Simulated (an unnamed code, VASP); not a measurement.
**C in VASP and in the unnamed code**

```
C
1.0
     3.73798    0.00000    0.00000
    -1.86899    3.23719    0.00000
     0.00000    0.00000    6.86064
C
9
Direct
  0.14419 0.17559 0.27402
  0.82441 0.96860 0.60736
  0.03140 0.85581 0.94069
  0.82441 0.85581 0.39264
  0.03140 0.17559 0.05931
  0.14419 0.96860 0.72598
  0.50481 0.49519 0.33333
  0.50481 0.00961 0.66667
  0.99039 0.49519 0.00000
```

Alike in both runs: functional PBE; k mesh 6 × 6 × 4; occupations gaussian, width 0.1 eV; no spin polarisation.

The unnamed code relaxed the structure, and its values are those at the end. VASP's run is a single point on that final structure, the one shown.

|  | VASP | unnamed code |
| --- | --- | --- |
| version | VASP 6.6.1 | unnamed code |
| potentials or method | VASP PAW PBE potentials, release 64 (C) | scalar-relativistic, plane waves, PAW |
| plane-wave cutoff (eV) | 520 | 420 |
| valence electrons in the cell | 36 | 36 |

|  | VASP | unnamed code | unnamed code less VASP |
| --- | --- | --- | --- |
| gap on the k mesh at the Fermi level (eV) | none | none | - |
| pressure (GPa) | 0.3 | 0.1 | -0.18 |
| rms of the force components (eV/Å) | 0.008 | 0.007 | -0.0012 |

A gap of «none» marks a metal or a gap that the smearing closes. With one functional, cell and mesh, what is left measures potentials, basis and numerics.

Cost of the runs:

|  | VASP | unnamed code |
| --- | --- | --- |
| wall time | not given | 70 s |
| run on | 1 core | 1 thread |
| processor | AMD EPYC 9R45 (Zen 5) | Intel Xeon Platinum 8488C (Sapphire Rapids) |
| launch command | `mpirun -np 1 vasp_std > vasp.out` | `dft run input.yaml --threads 1 --pin off --max-ram 2560MiB --backend cpu --events-out ev --progress --plain --runs-dir out` |

Each run was timed once on a host shared with other jobs, which can slow it. The unnamed code's time covers its whole relaxation, of 26 steps. The unnamed code was a development build.
